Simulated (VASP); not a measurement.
# MgSe (F-43m) in VASP: G0W0 quasiparticle levels with PBE

Aim: the G0W0 quasiparticle levels of MgSe with PBE.

All numbers are computed with VASP 6.6.1; they aren't measurements. Logs are shortened: lines on timing, memory, paths and dates and some standing lists are left out, and cuts for length are marked.

## 1. The cell of the first run

It takes space group F-43m (No. 216, cubic). Conventional cell: a = 5.947 Å, b = 5.947 Å, c = 5.947 Å, α = 90.00°, β = 90.00°, γ = 90.00°. Mg (site symmetry -43m) has 4 Se at 2.58 Å within 3.4 Å. Within 3.4 Å of Se (site symmetry -43m) lie 4 Mg at 2.58 Å.

## 2. G0W0 quasiparticle levels, PBE

File POSCAR:

```
MgSe
1.0
    0.0000000000      2.9735414851      2.9735414851
    2.9735414851      0.0000000000      2.9735414851
    2.9735414851      2.9735414851      0.0000000000
Mg Se
1 1
Direct
    0.0000000000      0.0000000000      0.0000000000
    0.2500000000      0.2500000000      0.2500000000
```

File INCAR.step1:

```
PREC     = Accurate       # precision mode
ENCUT    = 500            # plane-wave cutoff, eV
EDIFF    = 1E-8           # SCF threshold, eV
ISMEAR   = 0              # smearing method
SIGMA    = 0.01           # smearing width, eV
LREAL    = False          # projectors in reciprocal space
LASPH    = True           # aspherical terms in the spheres
NELM     = 60             # most SCF steps
ALGO     = Normal         # electronic algorithm
LWAVE    = True           # write WAVECAR
LCHARG   = False          # write CHGCAR
GGA      = PE             # functional
```

File INCAR.step2:

```
PREC     = Accurate       # precision mode
ENCUT    = 500            # plane-wave cutoff, eV
EDIFF    = 1E-8           # SCF threshold, eV
ISMEAR   = 0              # smearing method
SIGMA    = 0.01           # smearing width, eV
LREAL    = False          # projectors in reciprocal space
LASPH    = True           # aspherical terms in the spheres
NELM     = 1              # most SCF steps
ALGO     = Exact          # electronic algorithm
LWAVE    = True           # write WAVECAR
LCHARG   = False          # write CHGCAR
GGA      = PE             # functional
NBANDS   = 223            # bands
LOPTICS  = True           # frequency-dependent dielectric function
ISTART   = 1
```

File INCAR.step3:

```
PREC     = Accurate       # precision mode
ENCUT    = 500            # plane-wave cutoff, eV
EDIFF    = 1E-8           # SCF threshold, eV
ISMEAR   = 0              # smearing method
SIGMA    = 0.01           # smearing width, eV
LREAL    = False          # projectors in reciprocal space
LASPH    = True           # aspherical terms in the spheres
ALGO     = EVGW0          # electronic algorithm
LWAVE    = False          # write WAVECAR
LCHARG   = False          # write CHGCAR
GGA      = PE             # functional
NELMGW   = 1            
NBANDS   = 223            # bands
ENCUTGW  = 150.0          # cutoff of the response function
NOMEGA   = 96             # frequency points
PRECFOCK = Fast         
ISTART   = 1            
NBANDSGW = 12           
OMEGAMAX = 20
```

File KPOINTS:

```
regular mesh
0
Gamma
  4 4 4
```

Potentials or basis: VASP PAW PBE potentials, release 64 (Mg_GW, Se_GW).

The run is started by

```console
$ cat potpaw_PBE.64/Mg_GW/POTCAR potpaw_PBE.64/Se_GW/POTCAR > POTCAR
$ cp INCAR.step1 INCAR
$ mpirun -np 1 vasp_std > vasp.out
$ cp INCAR.step2 INCAR
$ mpirun -np 1 vasp_std > vasp.out
$ cp INCAR.step3 INCAR
$ mpirun -np 1 vasp_std > vasp.out
```

OUTCAR:

```text
PREC = Accurate
   ENCUT = 500
   EDIFF = 1E-8
   ISMEAR = 0
   LREAL = False
   LASPH = True
   GGA = PE
   NELMGW = 1
   ENCUTGW = 150.0
   PRECFOCK = Fast
   ISTART = 1

 ion  position               nearest neighbor table
   1  0.000  0.000  0.000-   2 2.58   2 2.58   2 2.58   2 2.58
   2  0.250  0.250  0.250-   1 2.58   1 2.58   1 2.58   1 2.58

  LATTYP: Found a face centered cubic cell.
 ALAT       =     5.9470829702

  Lattice vectors:

 A1 = (   0.0000000000,   2.9735414851,   2.9735414851)
 A2 = (   2.9735414851,   0.0000000000,   2.9735414851)
 A3 = (   2.9735414851,   2.9735414851,   0.0000000000)

Analysis of symmetry for initial positions (statically):
=====================================================================
 Subroutine PRICEL returns:
 Original cell was already a primitive cell.

 Routine SETGRP: Setting up the symmetry group for a
 face centered cubic supercell.

 Subroutine GETGRP returns: Found 24 space group operations
 (whereof 24 operations were pure point group operations)
 out of a pool of 48 trial point group operations.

The static configuration has the point symmetry T_d .

Analysis of symmetry for dynamics (positions and initial velocities):
=====================================================================
 Subroutine PRICEL returns:
 Original cell was already a primitive cell.

 Routine SETGRP: Setting up the symmetry group for a
 face centered cubic supercell.

 Subroutine GETGRP returns: Found 24 space group operations
 (whereof 24 operations were pure point group operations)
 out of a pool of 48 trial point group operations.

The dynamic configuration has the point symmetry T_d .

 Subroutine INISYM returns: Found 24 space group operations
 (whereof 24 operations are pure point group operations),
 and found     1 'primitive' translations

----------------------------------------------------------------------------------------

                                     Primitive cell

  volume of cell :      52.5838

[... 70 lines left out ...]
   NELM   =     60;   NELMIN=  2; NELMDL=  0     # of ELM steps
   EDIFF  = 0.1E-07   stopping-criterion for ELM
   LREAL  =      F    real-space projection
   EDIFFG = 0.1E-06   stopping-criterion for IOM
   NSW    =      0    number of steps for IOM
   IBRION =     -1    ionic relax: 0-MD 1-quasi-New 2-CG
   NFREE  =      0    steps in history (QN), initial steepest desc. (CG)
   ISIF   =      0    stress and relaxation
   ISYM   =      3    0-nonsym 1-usesym 2-fastsym
   POTIM  = 0.5000    time-step for ionic-motion
   TEBEG  =    0.0;   TEEND  =   0.0 temperature during run
   PSTRESS=    0.0 pullay stress
   NELECT =       8.0000    total number of electrons
   NUPDOWN=      -1.0000    fix difference up-down
   EMIN   =  10.00;   EMAX   =-10.00  energy-range for DOS
   EFERMI =   0.00;   METHOD = LEGACY
   ISMEAR =     0;   SIGMA  =   0.01  broadening in eV -4-tet -1-fermi 0-gaus
   EFERMI_NEDOS =   21; number of points for ismear=-14 and -15
   IALGO  =     38    algorithm
   IMIX   =      4    mixing-type and parameters
     AMIX     =   0.40;   BMIX     =  1.00
     AMIX_MAG =   1.60;   BMIX_MAG =  1.00
  volume/ion in A,a.u.               =      26.29       177.43
  Fermi-wavevector in a.u.,A,eV,Ry     =   0.873952  1.651529 10.392018  0.763792
  Thomas-Fermi vector in A             =   1.993415
   LORBIT       =      0    0 simple, 1 ext, 2 COOP (PROOUT), +10 PAW based schemes
   GGA     = PE    functional components
   LHFCALC =     T    Hartree Fock is set to
   PRECFOCK=fast      Normal, Fast or Accurate (Low or Medium for compatibility)
   ENCUT4O =  -1.0   cutoff for four orbital integrals eV
   NKREDX  =     1    reduce k-point grid by
   NKREDY  =     1    reduce k-point grid by
   NKREDZ  =     1    reduce k-point grid by
   AEXX    =    1.0000 exact exchange contribution
   HFSCREEN=    0.0000 screening length (either q_TF or 0.3 A-1)
   HFSCREENC=   0.0000 screening length for correlation (either q_TF or 0.3 A-1)
   ENCUTFOCK=  -1.0 apply spherical cutoff to Coloumb kernel
   IVDW    =     0    specifies the selected vdW correction
   LEPSILON=     F    determine dielectric tensor
   LRPA    =     F    only Hartree local field effects (RPA)
   LRPAFORCE           =     F    calculate RPA forces
   ENCUTGW             = 150.0    cutoff for response function in eV
   ENCUTGWSOFT         = 120.0    soft cutoff for Coulomb kernel in GW response function in eV
   ENCUTLF             =  -1.0    cutoff for local field effects
   NELMGW              =     1    number of iterations in solving QP/BSE equation
   NELMHF              =     1    number of iterations in the inner HF iteration
   NKREDLFX            =     1    NKREDLFY  =   1   NKREDLFZ  =   1
 non-spin polarized calculation
 Gauss-broadening in eV      SIGMA  =   0.01
  energy-cutoff  :      500.00
  volume of cell :       52.58
 maximum number of plane-waves:      1363
 NGX is ok and might be reduce to    32
  NGX = 18; NGY = 18; NGZ = 18
   NGX = 15   NGY = 15   NGZ = 15
 maximum number of plane-waves:       229
 NGX is ok and might be reduce to    18

 QP shifts <psi_nk| G(iteration)W_0 |psi_nk>: iteration 1
 for sc-GW calculations column KS-energies equals QP-energies in previous step
 and V_xc(KS)=  KS-energies - (<T + V_ion + V_H > + <T+V_H+V_ion>^1  + <V_x>^1)

 k-point   1 :       0.0000    0.0000    0.0000
  band No.  KS-energies  QP-energies   sigma(KS)   V_xc(KS)     V^pw_x(r,r')   Z            occupation Imag(sigma)

      1     -10.9169     -11.8327     -13.5849     -12.2586     -19.7049       0.6905       2.0000       1.2393
      2       0.6834      -0.4557     -13.3248     -11.8357     -14.7507       0.7649       2.0000       0.0320
      3       0.6834      -0.4557     -13.3248     -11.8357     -14.7507       0.7649       2.0000       0.0320
      4       0.6834      -0.4557     -13.3248     -11.8357     -14.7507       0.7649       2.0000       0.0320
      5       3.3073       3.7096      -7.4670      -7.9741      -4.1499       0.7933       0.0000      -0.0560
      6       7.7838       8.2863      -7.4437      -8.0936      -3.4611       0.7732       0.0000      -0.0807
      7       7.7838       8.2863      -7.4437      -8.0936      -3.4611       0.7732       0.0000      -0.0807
      8       7.7838       8.2863      -7.4437      -8.0936      -3.4611       0.7732       0.0000      -0.0807
      9      10.9608      11.4443      -7.8312      -8.4692      -3.3770       0.7577       0.0000      -0.1394
     10      10.9608      11.4443      -7.8312      -8.4692      -3.3770       0.7577       0.0000      -0.1394
     11      12.3315      12.5494      -6.3687      -6.6602      -1.5273       0.7476       0.0000      -0.2553
     12      13.2068      13.2575      -6.5511      -6.6186      -1.5475       0.7517       0.0000      -0.4274
[... 100 lines left out ...]
      1     -10.1705     -10.8795     -13.9806     -12.9292     -19.9873       0.6744       2.0000       1.0794
      2      -1.7981      -3.0097     -11.8369     -10.1833     -13.9506       0.7326       2.0000       0.0675
      3      -1.1925      -2.4570     -12.0546     -10.3538     -13.9584       0.7435       2.0000       0.0548
      4      -0.7128      -1.9333     -12.0999     -10.4802     -13.8062       0.7535       2.0000       0.0454
      5       5.8821       6.1062      -7.4193      -7.7057      -3.8223       0.7826       0.0000      -0.0684
      6       7.7977       8.4530      -8.5668      -9.4254      -4.4968       0.7632       0.0000      -0.0870
      7       8.2029       8.6214      -7.0785      -7.6279      -2.8400       0.7617       0.0000      -0.0989
      8       8.3856       8.7043      -7.5430      -7.9554      -3.5929       0.7729       0.0000      -0.0838
      9      12.1693      12.5210      -7.9331      -8.4237      -2.6489       0.7169       0.0000      -0.3160
     10      13.5106      13.7196      -7.7867      -8.0704      -2.5458       0.7368       0.0000      -0.4104
     11      14.1506      14.7225      -9.0576      -9.8243      -3.8171       0.7460       0.0000      -0.3882
     12      14.8421      15.4116      -8.5032      -9.2455      -3.2625       0.7673       0.0000      -0.5103
```

OUTCAR.step1:

```text
PREC = Accurate
   ENCUT = 500
   EDIFF = 1E-8
   ISMEAR = 0
   LREAL = False
[... 291 lines left out ...]
      0.00000      0.00000      0.00000         0.000000      0.000000      0.000000
      1.48677      1.48677      1.48677        -0.000000     -0.000000     -0.000000
 -----------------------------------------------------------------------------------
    total drift:                               -0.000000     -0.000000     -0.000000

  FREE ENERGIE OF THE ION-ELECTRON SYSTEM (eV)
  ---------------------------------------------------
  free  energy   TOTEN  =        -7.4959547586 eV

  energy  without entropy=       -7.4959547586  energy(sigma->0) =       -7.49595476
```

OUTCAR.step2:

```text
PREC = Accurate
   ENCUT = 500
   EDIFF = 1E-8
   ISMEAR = 0
   LREAL = False
[... 689 lines left out ...]
     0.00000     5.86719     5.86719     5.86719    -0.00000    -0.00000     0.00000
     1.87475     6.92734     6.92734     6.92734    -0.00000    -0.00000     0.00000
     3.74950     9.80718     9.80718     9.80718    -0.00000    -0.00000     0.00000
     5.62425    -1.75077    -1.75077    -1.75077    -0.00000     0.00000     0.00000
     7.49899    -2.08685    -2.08685    -2.08685     0.00000     0.00000     0.00000
     9.37374    -3.06685    -3.06685    -3.06685     0.00000     0.00000    -0.00000
[... 92 lines left out ...]
   183.72535     0.99331     0.99331     0.99331     0.00000     0.00000    -0.00000
   185.60010     0.99345     0.99345     0.99345     0.00000     0.00000    -0.00000
```

Wall time 2.6 min (1 thread of Intel Xeon 6975P-C (Granite Rapids), shared host); peak memory 0.63 GiB.

What came out:

| Quantity | Value |
| --- | --- |
| Quasiparticle gap | 4.17 eV |
| Least direct quasiparticle gap | 4.17 eV |
| Band gap of the starting levels on the mesh | 2.62 eV |
| Least direct gap of the starting levels on the mesh | 2.62 eV |

Caveat: the k points lie up to 0.46 Å⁻¹ apart; bands, screening cutoff and mesh are small and nothing is extrapolated, so the quasiparticle values aren't converged; the structure was generated, so it needn't be the stable form of MgSe.
